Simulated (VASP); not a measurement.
# TaAl5 (P-62m) in VASP: single point with PBE

Aim: the single point of TaAl5 with PBE.

Everything below comes from runs of VASP 6.6.1. Logs are shortened: lines on timing, memory, paths and dates and some standing lists are left out, and cuts for length are marked.

## Step 1: The cell of the first run

It takes space group P-62m (No. 189, hexagonal). Conventional cell: a = 4.993 Å, b = 4.993 Å, c = 4.572 Å, α = 90.00°, β = 90.00°, γ = 120.00°. Ta (site symmetry -62m) has 12 Al at 2.82 to 2.88 Å within 3.7 Å. Al (site symmetry m2m) has 2 Ta at 2.82 Å and 10 Al at 2.83 to 2.90 Å within 3.7 Å. Within 3.7 Å of Al (site symmetry -6) lie 9 Al at 2.83 to 2.88 Å and 3 Ta at 2.88 Å.

## Step 2: Single point, PBE

INCAR

```
  ALGO = Normal
  EDIFF = 1E-6
  ENCUT = 500
  GGA = PE
  GGA_COMPAT = F
  ISIF = 2
  ISMEAR = 0
  LASPH = T
  LCHARG = T
  LELF = T
  LREAL = F
  LVHAR = T
  LWAVE = F
  NBANDS = 22
  NELM = 120
  PREC = Accurate
  SIGMA = 0.1
```

KPOINTS

```
k-points
0
Gamma
  12 12 8
```

POSCAR

```
TaAl5
1.0
    4.9929925489      0.0000000000      0.0000000000
   -2.4964962744      4.3240583883      0.0000000000
    0.0000000000      0.0000000000      4.5718687970
Ta Al
1 5
Direct
    0.0000000000      0.0000000000      0.0000000000
    0.3296204295      0.0000000000      0.5000000000
    0.6703795705      0.6703795705      0.5000000000
    0.0000000000      0.3296204295      0.5000000000
    0.3333333333      0.6666666667      0.0000000000
    0.6666666667      0.3333333333      0.0000000000
```

Potentials or basis: VASP PAW PBE potentials, release 64 (Ta_pv, Al).

The run is started by

```
$ cat potpaw_PBE.64/Ta_pv/POTCAR potpaw_PBE.64/Al/POTCAR > POTCAR
$ mpirun -np 1 vasp_std > vasp.out
```

OUTCAR:

```text
EDIFF = 1E-6
   ENCUT = 500
   GGA = PE
   ISIF = 2
   ISMEAR = 0
   LASPH = T
   LREAL = F
   NELM = 120
   PREC = Accurate

 ion  position               nearest neighbor table
   1  0.000  0.000  0.000-   2 2.82   2 2.82   4 2.82   4 2.82   3 2.82   3 2.82   6 2.88   5 2.88
                             6 2.88   5 2.88   6 2.88   5 2.88
   2  0.330  0.000  0.500-   1 2.82   1 2.82   5 2.83   5 2.83   6 2.83   6 2.83   4 2.85   3 2.85
                             3 2.90   4 2.90   4 2.90   3 2.90
   3  0.670  0.670  0.500-   1 2.82   1 2.82   5 2.83   5 2.83   6 2.83   6 2.83   2 2.85   4 2.85
                             2 2.90   4 2.90   4 2.90   2 2.90
   4  0.000  0.330  0.500-   1 2.82   1 2.82   6 2.83   6 2.83   5 2.83   5 2.83   2 2.85   3 2.85
                             3 2.90   2 2.90   3 2.90   2 2.90
   5  0.333  0.667  0.000-   2 2.83   2 2.83   4 2.83   4 2.83   3 2.83   3 2.83   1 2.88   6 2.88
                             6 2.88   1 2.88   1 2.88   6 2.88
   6  0.667  0.333  0.000-   4 2.83   4 2.83   2 2.83   2 2.83   3 2.83   3 2.83   1 2.88   5 2.88
                             5 2.88   1 2.88   1 2.88   5 2.88

  LATTYP: Found a hexagonal cell.
 ALAT       =     4.9929925489
 C/A-ratio  =     0.9156570438

  Lattice vectors:

 A1 = (   4.9929925489,   0.0000000000,   0.0000000000)
 A2 = (  -2.4964962744,   4.3240583883,   0.0000000000)
 A3 = (   0.0000000000,   0.0000000000,   4.5718687970)

Analysis of symmetry for initial positions (statically):
=====================================================================
 Subroutine PRICEL returns:
 Original cell was already a primitive cell.

 Routine SETGRP: Setting up the symmetry group for a
 hexagonal supercell.

 Subroutine GETGRP returns: Found 12 space group operations
 (whereof 12 operations were pure point group operations)
 out of a pool of 24 trial point group operations.

The static configuration has the point symmetry D_3h.

Analysis of symmetry for dynamics (positions and initial velocities):
=====================================================================
 Subroutine PRICEL returns:
 Original cell was already a primitive cell.

 Routine SETGRP: Setting up the symmetry group for a
 hexagonal supercell.

 Subroutine GETGRP returns: Found 12 space group operations
 (whereof 12 operations were pure point group operations)
 out of a pool of 24 trial point group operations.

The dynamic configuration has the point symmetry D_3h.

[... 108 lines left out ...]
   EDIFFG = 0.1E-04   stopping-criterion for IOM
   NSW    =      0    number of steps for IOM
   IBRION =     -1    ionic relax: 0-MD 1-quasi-New 2-CG
   NFREE  =      0    steps in history (QN), initial steepest desc. (CG)
   ISIF   =      2    stress and relaxation
   ISYM   =      2    0-nonsym 1-usesym 2-fastsym
   POTIM  = 0.5000    time-step for ionic-motion
   TEBEG  =    0.0;   TEEND  =   0.0 temperature during run
   PSTRESS=    0.0 pullay stress
   NELECT =      26.0000    total number of electrons
   NUPDOWN=      -1.0000    fix difference up-down
   EMIN   =  10.00;   EMAX   =-10.00  energy-range for DOS
   EFERMI =   0.00;   METHOD = LEGACY
   ISMEAR =     0;   SIGMA  =   0.10  broadening in eV -4-tet -1-fermi 0-gaus
   EFERMI_NEDOS =   21; number of points for ismear=-14 and -15
   IALGO  =     38    algorithm
   IMIX   =      4    mixing-type and parameters
     AMIX     =   0.40;   BMIX     =  1.00
     AMIX_MAG =   1.60;   BMIX_MAG =  1.00
  volume/ion in A,a.u.               =      16.45       111.02
  Fermi-wavevector in a.u.,A,eV,Ry     =   1.049423  1.983122 14.983939  1.101288
  Thomas-Fermi vector in A             =   2.184385
   LORBIT       =      0    0 simple, 1 ext, 2 COOP (PROOUT), +10 PAW based schemes
   GGA     = PE    functional components
   LHFCALC =     F    Hartree Fock is set to
   AEXX    =    0.0000 exact exchange contribution
   IVDW    =     0    specifies the selected vdW correction
   LEPSILON=     F    determine dielectric tensor
   LRPA    =     F    only Hartree local field effects (RPA)
 non-spin polarized calculation
 Gauss-broadening in eV      SIGMA  =   0.10
  energy-cutoff  :      500.00
  volume of cell :       98.71
 maximum number of plane-waves:      2534
   NGX = 19   NGY = 19   NGZ = 17

 number of electron      25.9999998 magnetization

 Free energy of the ion-electron system (eV)
  ---------------------------------------------------
  ext. energy  EPLUGINS =         0.00000000
  ---------------------------------------------------
  free energy    TOTEN  =       -30.56297583 eV

  energy without entropy =      -30.53268723  energy(sigma->0) =      -30.54783153

 E-fermi :   7.4690     XC(G=0): -10.7019

 val. band max:        7.4646418389   @ k =   0.3333   0.0000   0.5000
 cond. band min:       7.4709034716   @ k =   0.4167   0.0000   0.2500
 fundamental gap:      0.0062616328
 Fermi energy:         7.4689727637

 k-point     1 :       0.0000    0.0000    0.0000
  band No.  band energies     occupation
      1     -26.5034      2.00000
      2     -26.3260      2.00000
      3     -26.3260      2.00000
      4      -3.0831      2.00000
      5       2.7792      2.00000
      6       3.5970      2.00000
[... 589 lines left out ...]
     21      12.6072      0.00000
     22      13.0144      0.00000

 [... further k-points ...]

------------------------ aborting loop because EDIFF is reached ----------------------------------------

  FORCE on cell =-STRESS in cart. coord.  units (eV):
  Direction    XX          YY          ZZ          XY          YZ          ZX
  --------------------------------------------------------------------------------------
  -------------------------------------------------------------------------------------
  Total       -0.0074972     -0.0074972      0.0005606     -0.0000000     -0.0000000      0.0000000
  in kB       -0.1216929     -0.1216929      0.0090987     -0.0000000     -0.0000000      0.0000000
  external PRESSURE =      -0.0780957 kB  Pullay stress =       0.0000000 kB

 VOLUME and BASIS-vectors are now :
 -----------------------------------------------------------------------------
  energy-cutoff  :      500.00
  volume of cell :       98.71
      direct lattice vectors                 reciprocal lattice vectors
     4.992992549  0.000000000  0.000000000     0.200280691  0.115632111  0.000000000
    -2.496496274  4.324058388  0.000000000     0.000000000  0.231264222  0.000000000
     0.000000000  0.000000000  4.571868797     0.000000000  0.000000000  0.218728937

 POSITION                                       TOTAL-FORCE (eV/Angst)
 -----------------------------------------------------------------------------------
      0.00000      0.00000      0.00000         0.000000      0.000000     -0.000000
      1.64579      0.00000      2.28593         0.000884      0.000000      0.000000
      1.67360      2.89876      2.28593        -0.000442     -0.000766     -0.000000
     -0.82290      1.42530      2.28593        -0.000442      0.000766     -0.000000
     -0.00000      2.88271      0.00000         0.000000      0.000000     -0.000000
      2.49650      1.44135      0.00000         0.000000      0.000000     -0.000000
 -----------------------------------------------------------------------------------
    total drift:                               -0.000000     -0.000000     -0.000000

  FREE ENERGIE OF THE ION-ELECTRON SYSTEM (eV)
  ---------------------------------------------------
  free  energy   TOTEN  =       -30.5629758310 eV

  energy  without entropy=      -30.5326872343  energy(sigma->0) =      -30.54783153
```

OSZICAR:

```text
N       E                     dE             d eps       ncg     rms          rms(c)
DAV:   1     0.871485025111E+02    0.87149E+02   -0.11170E+04  4252   0.981E+02
DAV:   2    -0.278093770474E+02   -0.11496E+03   -0.11164E+03  5054   0.209E+02
DAV:   3    -0.313041235494E+02   -0.34947E+01   -0.34116E+01  5468   0.315E+01
DAV:   4    -0.313530460904E+02   -0.48923E-01   -0.48838E-01  4882   0.395E+00
DAV:   5    -0.313538807413E+02   -0.83465E-03   -0.83456E-03  5350   0.572E-01    0.128E+01
DAV:   6    -0.307823042346E+02    0.57158E+00   -0.27468E+00  5028   0.813E+00    0.586E+00
DAV:   7    -0.306382750475E+02    0.14403E+00   -0.94865E-01  5346   0.353E+00    0.364E+00
DAV:   8    -0.305655261435E+02    0.72749E-01   -0.17284E-01  5028   0.243E+00    0.477E-01
DAV:   9    -0.305632356061E+02    0.22905E-02   -0.82126E-03  5078   0.453E-01    0.247E-01
DAV:  10    -0.305630789776E+02    0.15663E-03   -0.20282E-03  4952   0.262E-01    0.104E-01
DAV:  11    -0.305629780793E+02    0.10090E-03   -0.52316E-04  5068   0.124E-01    0.376E-02
DAV:  12    -0.305629773051E+02    0.77427E-06   -0.39436E-05  5036   0.322E-02    0.916E-03
DAV:  13    -0.305629760221E+02    0.12830E-05   -0.39193E-06  4268   0.112E-02    0.255E-03
DAV:  14    -0.305629758310E+02    0.19112E-06   -0.29080E-07  2648   0.321E-03
   1 F= -.30562976E+02 E0= -.30547832E+02  d E =-.302886E-01
```

Wall time 4 min (1 thread of Intel Xeon (Emerald Rapids), shared host); peak memory 0.32 GiB.

Results:

```yaml
Free_energy: -30.5630 eV
Pressure: 0.0 GPa
Band_gap_on_the_k_mesh: zero (bands 13 and 14 overlap by 1.00 eV)
```

Levels at points of the mesh, in eV from the Fermi level:
```csv
k point,band 9,band 10,band 11,band 12,band 13,band 14,band 15,band 16,band 17,band 18
"(0.00, 0.00, 0.00)",-3.28,-2.05,-1.93,-1.93,-0.51,-0.51,2.07,2.07,2.77,3.51
"(0.50, 0.00, 0.00)",-2.18,-1.44,-1.37,-0.94,-0.46,-0.07,2.00,2.43,2.92,3.06
"(0.00, 0.00, 0.50)",-2.60,-2.13,-1.49,-1.16,-1.16,-0.86,-0.50,0.55,0.55,3.81
"(0.50, 0.00, 0.50)",-3.36,-2.84,-2.19,-0.20,0.14,0.77,2.14,3.46,3.74,3.96
```

Caveat: spin-orbit coupling is left out, which moves the levels of the heavy elements.
